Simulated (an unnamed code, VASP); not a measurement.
# Two plane-wave programs on GaN

The input POSCAR:

```
GaN
1.0
    0.0000000000      2.0874300820      2.0874300820
    2.0874300820      0.0000000000      2.0874300820
    2.0874300820      2.0874300820      0.0000000000
Ga N
1 1
Direct
    0.0000000000      0.0000000000      0.0000000000
    0.5000000000      0.5000000000      0.5000000000
```

Contents of INCAR.step1:

```
SYSTEM = GaN
PREC     = Accurate       ! precision mode
ENCUT    = 1460           ! plane-wave cutoff, eV
ISMEAR   = 0              ! smearing method
SIGMA    = 0.01           ! smearing width, eV
LREAL    = .FALSE.        ! projectors in reciprocal space
LASPH    = .TRUE.         ! aspherical terms in the spheres
NELM     = 120            ! most SCF steps
NBANDS   = 16             ! bands
GGA      = PE             ! functional
ALGO     = Normal         ! electronic algorithm
EDIFF    = 1E-5           ! SCF threshold, eV
LWAVE    = .TRUE.         ! write WAVECAR
LCHARG   = .FALSE.        ! write CHGCAR
GGA_COMPAT= .FALSE.
```

INCAR.step2

```
SYSTEM = GaN
PREC     = Accurate       ! precision mode
ENCUT    = 1460           ! plane-wave cutoff, eV
EDIFF    = 1E-6           ! SCF threshold, eV
ISMEAR   = 0              ! smearing method
SIGMA    = 0.01           ! smearing width, eV
LREAL    = .FALSE.        ! projectors in reciprocal space
LASPH    = .TRUE.         ! aspherical terms in the spheres
NELM     = 120            ! most SCF steps
ALGO     = Normal         ! electronic algorithm
ISIF     = 2              ! what is computed and relaxed
LWAVE    = .FALSE.        ! write WAVECAR
LCHARG   = .FALSE.        ! write CHGCAR
METAGGA  = R2SCAN         ! meta-GGA
LMIXTAU  = .TRUE.       
NBANDS   = 16             ! bands
ISTART   = 1            
GGA_COMPAT= .FALSE.
```

Contents of KPOINTS:

```
Automatic mesh
0
G
  10 10 10
  0 0 0
```

Input for the unnamed code:

```yaml
crystal:
  lattice:
    - [0.0, 2.087430082, 2.087430082]
    - [2.087430082, 0.0, 2.087430082]
    - [2.087430082, 2.087430082, 0.0]
  atoms:
    - { symbol: Ga, position: [0.0, 0.0, 0.0] }
    - { symbol: "N", position: [0.5, 0.5, 0.5] }
kpoints:
  mp_grid: { grid: [10, 10, 10] }
  band_path:
    path:
      - [0.0, 0.0, 0.0]
      - [0.5, 0.0, 0.5]
      - [0.625, 0.25, 0.625]
      - [0.375, 0.375, 0.75]
      - [0.5, 0.5, 0.5]
      - [0.5, 0.25, 0.75]
      - [0.0, 0.177083, -0.177083]
      - [0.0, 0.5, 0.5]
    npoints: 1
hamiltonian:
  xc: r2scan
scf:
  occupations: { method: fixed }
  n_extra_bands: 4
output:
  forces: true
  stress: true
  eigenvalues: true
```

Change from the starting cell: hydrostatic strain -1.0%.

Alike in both runs: task single point; functional r2SCAN; k mesh 10 × 10 × 10; no spin polarisation.

|  | VASP | unnamed code |
| --- | --- | --- |
| version | VASP 6.6.1 | unnamed code |
| potentials or method | VASP PAW PBE potentials, release 64 (Ga_d, N_h) | plane waves, PAW |
| plane-wave cutoff (eV) | 1460 | 500 |
| occupations | gaussian, width 0.01 eV | fixed |
| valence electrons in the cell | 18 | 18 |

```csv
,VASP,unnamed code,unnamed code less VASP
gap on the k mesh at the Fermi level (eV),1.39,1.41,+0.022
pressure (GPa),9.1,7.8,-1.22
```

VASP's potentials were made for PBE, not for r2SCAN.

Time and hardware:

|  | unnamed code | VASP |
| --- | --- | --- |
| wall time | 1.1 s | not given |
| run on | 2 threads | 1 core |
| processor | AMD EPYC 7R13 (Zen 3) | Intel Xeon Platinum 8259CL (Skylake/Cascade Lake) |
| launch command | `dft run input.yaml --threads 2 --pin off --max-ram 29491MiB --backend cpu --events-out ev --progress --plain --runs-dir out` | `mpirun -np 1 vasp_std > vasp.out` |

Each time is that of a single run on a shared host, so it is rough. A time includes anything else that the run computed. The unnamed code was a development build.
